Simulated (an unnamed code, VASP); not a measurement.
## Mg27O26 in VASP and in the unnamed code

```
Mg O
1.0
     0.00000    6.05550    6.05550
     6.05550    0.00000    6.05550
     6.05550    6.05550    0.00000
Mg O
27 26
Direct
  0.00000 0.00000 0.00000
  0.00000 0.00000 0.33333
  0.00000 0.00000 0.66667
  0.00000 0.33333 0.00000
  0.00000 0.33333 0.33333
  0.00000 0.33333 0.66667
  0.00000 0.66667 0.00000
  0.00000 0.66667 0.33333
  0.00000 0.66667 0.66667
  0.33333 0.00000 0.00000
  0.33333 0.00000 0.33333
  0.33333 0.00000 0.66667
  0.33333 0.33333 0.00000
  0.33333 0.33333 0.33333
  0.33333 0.33333 0.66667
  0.33333 0.66667 0.00000
  0.33333 0.66667 0.33333
  0.33333 0.66667 0.66667
  0.66667 0.00000 0.00000
  0.66667 0.00000 0.33333
  0.66667 0.00000 0.66667
  0.66667 0.33333 0.00000
  0.66667 0.33333 0.33333
  0.66667 0.33333 0.66667
  0.66667 0.66667 0.00000
  0.66667 0.66667 0.33333
  0.66667 0.66667 0.66667
  0.16667 0.16667 0.50000
  0.16667 0.16667 0.83333
  0.16667 0.50000 0.16667
  0.16667 0.50000 0.50000
  0.16667 0.50000 0.83333
  0.16667 0.83333 0.16667
  0.16667 0.83333 0.50000
  0.16667 0.83333 0.83333
  0.50000 0.16667 0.16667
  0.50000 0.16667 0.50000
  0.50000 0.16667 0.83333
  0.50000 0.50000 0.16667
  0.50000 0.50000 0.50000
  0.50000 0.50000 0.83333
  0.50000 0.83333 0.16667
  0.50000 0.83333 0.50000
  0.50000 0.83333 0.83333
  0.83333 0.16667 0.16667
  0.83333 0.16667 0.50000
  0.83333 0.16667 0.83333
  0.83333 0.50000 0.16667
  0.83333 0.50000 0.50000
  0.83333 0.50000 0.83333
  0.83333 0.83333 0.16667
  0.83333 0.83333 0.50000
  0.83333 0.83333 0.83333
```

Alike in both runs: task relaxation of the atoms; functional PBE; k mesh 3 × 3 × 3; occupations fermi-dirac, width 0.01 eV; no spin polarisation.

|  | VASP | unnamed code |
| --- | --- | --- |
| version | VASP 6.6.1 | unnamed code |
| potentials or method | VASP PAW PBE potentials, release 64 (Mg, O) | plane-wave PAW, scalar-relativistic |
| plane-wave cutoff (eV) | 520 | 420 |
| valence electrons in the cell | 210 | 426 |

|  | VASP | unnamed code | unnamed code less VASP |
| --- | --- | --- | --- |
| gap on the k mesh at the Fermi level, each at its own relaxed structure (eV) | 3.86 | 3.85 | -0.006 |

VASP's potentials hold 210 valence electrons a cell and the unnamed code's 426, so a difference there can come from the potentials and not from the codes. The unnamed code's warnings: stress scf threshold loose.

Run times:

|  | VASP | unnamed code |
| --- | --- | --- |
| wall time | not given | 18 s |
| run on | 1 MPI rank | 4 threads |
| processor | AMD EPYC 7R13 (Zen 3) | Intel Xeon 6975P-C (Granite Rapids) |
| GPUs | 1 NVIDIA H100 GPU | none |
| launch command | `mpirun -np 1 vasp_std > vasp.out` | `dft run input.yaml --threads 4 --pin off --max-ram 8192MiB --backend cpu --events-out ev --progress --plain --runs-dir out` |

Each run was timed once on a shared host, so it is rough. The unnamed code's time covers its whole relaxation, of 4 steps. The unnamed code was a development build.
